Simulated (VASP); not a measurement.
Set up this calculation in VASP 6.6.1, as the native input.

| Quantity | Value |
| --- | --- |
| Task | single point |
| Functional | PBE |
| Dispersion | D3(BJ) |
| Potentials or basis | VASP PAW PBE potentials, release 64 (Rb_sv) |
| Cutoff | 520 eV |
| k mesh | 1 × 1 × 1 |
| Occupations | gaussian, width 0.1 eV |
| Spin | no spin polarisation |
| Dipole correction | no |
| Further INCAR settings | LREAL = Auto; ALGO = Normal; EDIFF = 1e-07; NBANDS = 90 |

The structure of Rb (a cell with a defect) lies in POSCAR:

```
Rb
1.0
   11.1800000000      0.0000000000      0.0000000000
    0.0000000000     11.1800000000      0.0000000000
    0.0000000000      0.0000000000     11.1800000000
Rb
17
Direct
   -0.0296813953      0.0287981216     -0.0017535778
    0.4986844365      0.0193201252     -0.0015885510
   -0.1056816637      0.4367783542     -0.0024811270
    0.0256585868     -0.0107102862      0.4958413238
    0.2296540250      0.2708341682      0.2349187835
    0.5002505367      0.4906455277     -0.0013822004
    0.4831628801      0.0479662791      0.5037858676
    0.7514216458      0.2316652057      0.2851358676
    0.0136085868      0.5199169946      0.4963970483
    0.3246569767      0.7634215564      0.2975250447
    0.2272714669      0.2718691413      0.7637411449
    0.5090378354      0.4755004472      0.5028424866
    0.7499585868      0.7580033095      0.2608530411
    0.7561839893      0.2311631485      0.7108025045
    0.3113148479      0.7623199463      0.7084068873
    0.7503175313      0.7580050984      0.7374682469
    0.1244803220      0.6923463327      0.0101253131
```

One way to write it, as run:

INCAR

```
SYSTEM = Rb
ALGO     = Normal         ! electronic algorithm
EDIFF    = 1E-7           ! SCF threshold, eV
ENCUT    = 520            ! plane-wave cutoff, eV
GGA      = PE             ! functional
ISIF     = 2              ! what is computed and relaxed
ISMEAR   = 0              ! smearing method
IVDW     = 12             ! dispersion correction
LASPH    = .TRUE.         ! aspherical terms in the spheres
LCHARG   = .FALSE.        ! write CHGCAR
LREAL    = Auto         
LWAVE    = .FALSE.        ! write WAVECAR
NBANDS   = 90             ! bands
NELM     = 60             ! most SCF steps
PREC     = Accurate       ! precision mode
SIGMA    = 0.1            ! smearing width, eV
```

KPOINTS

```
k-points
0
G
  1 1 1
  0 0 0
```

Potentials or basis: VASP PAW PBE potentials, release 64 (Rb_sv).

Launch:

```console
$ cat potpaw_PBE.64/Rb_sv/POTCAR > POTCAR
$ mpirun -np 1 vasp_gam > vasp.out
```

It gave:

```
Pressure                   : 0.2 GPa
Largest force              : 0.034 eV/Å
Dispersion energy per atom : -0.112 eV
```

Caveat: the k points lie up to 0.56 Å⁻¹ apart.

It took 2.4 min on 1 thread of Intel(R) Xeon(R) Platinum 8488C (Sapphire Rapids) (shared host), peak memory 0.96 GiB.
